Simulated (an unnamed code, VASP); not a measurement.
**One calculation of NaCl, two programs**

The input POSCAR:

```
NaCl
1.0
    3.5708778306      0.0000000000      0.0000000000
    0.0000000000      3.5708778306      0.0000000000
    0.0000000000      0.0000000000      3.5708778306
Cl Na
1 1
Direct
    0.5000000000      0.5000000000      0.5000000000
    0.0000000000      0.0000000000      0.0000000000
```

INCAR.step1

```
SYSTEM = NaCl
PREC     = Accurate       ! precision mode
ENCUT    = 520            ! plane-wave cutoff, eV
EDIFF    = 1E-5           ! SCF threshold, eV
ISMEAR   = -1             ! smearing method
SIGMA    = 0.05           ! smearing width, eV
LREAL    = .False.        ! projectors in reciprocal space
LASPH    = .True.         ! aspherical terms in the spheres
NELM     = 80             ! most SCF steps
ALGO     = Normal         ! electronic algorithm
ISIF     = 2              ! what is computed and relaxed
LWAVE    = .True.         ! write WAVECAR
LCHARG   = .False.        ! write CHGCAR
NBANDS   = 14             ! bands
GGA      = PE             ! functional
```

File INCAR.step2:

```
SYSTEM = NaCl
PREC     = Accurate       ! precision mode
ENCUT    = 520            ! plane-wave cutoff, eV
EDIFF    = 1E-7           ! SCF threshold, eV
ISMEAR   = -1             ! smearing method
SIGMA    = 0.05           ! smearing width, eV
LREAL    = .False.        ! projectors in reciprocal space
LASPH    = .True.         ! aspherical terms in the spheres
NELM     = 80             ! most SCF steps
ALGO     = Normal         ! electronic algorithm
ISIF     = 2              ! what is computed and relaxed
LWAVE    = .False.        ! write WAVECAR
LCHARG   = .False.        ! write CHGCAR
GGA      = PE             ! functional
LHFCALC  = .True.         ! exact exchange
AEXX     = 0.25           ! exact-exchange fraction
PRECFOCK = Normal       
NBANDS   = 14             ! bands
ISTART   = 1
```

The input KPOINTS:

```
Automatic mesh
0
Gamma
  4 4 4
  0 0 0
```

input

```
crystal:
  lattice:
    - [3.5708778306, 0.0, 0.0]
    - [0.0, 3.5708778306, 0.0]
    - [0.0, 0.0, 3.5708778306]
  atoms:
    - { symbol: Cl, position: [0.5, 0.5, 0.5] }
    - { symbol: Na, position: [0.0, 0.0, 0.0] }
hamiltonian:
  xc: pbe0
  pseudopotentials: { kind: paw }
kpoints:
  mp_grid: { grid: [4, 4, 4] }
scf:
  occupations: { method: fermi_dirac, width: 0.05 }
output:
  forces: true
  stress: true
  eigenvalues: true
  write_density: true
  write_potential: true
  elf: true
  volumetric_format: npy
```

Alike in both runs: task single point; functional PBE0; k mesh 4 × 4 × 4; occupations fermi-dirac, width 0.05 eV; no spin polarisation.

|  | VASP | unnamed code |
| --- | --- | --- |
| version | VASP 6.6.1 | unnamed code |
| potentials or method | VASP PAW PBE potentials, release 64 (Cl, Na_pv) | unnamed-code PAW |
| plane-wave cutoff (eV) | 520 | 420 |
| valence electrons in the cell | 14 | 16 |

```tsv
	VASP	unnamed code	unnamed code less VASP
gap on the k mesh at the Fermi level (eV)	5.83	5.82	-0.015
least direct gap on the mesh (eV)	6.32	6.30	-0.015
pressure (GPa)	-1.8	-1.7	+0.08
```

With one functional, cell and mesh, what is left measures potentials, basis and numerics. VASP's potentials hold 14 valence electrons a cell and the unnamed code's 16, so a difference there can come from the potentials and not from the codes.

The k mesh is coarse, so the values compare programs but aren't converged.

Time and hardware:

- unnamed code: 3.9 s of wall time on 1 NVIDIA H100 GPU, with 2 threads of an AMD EPYC 7R13 (Zen 3).

Each time is that of a single run on a host shared with other jobs, which can slow it. A run may also have computed things that aren't shown. The unnamed code was a development build.
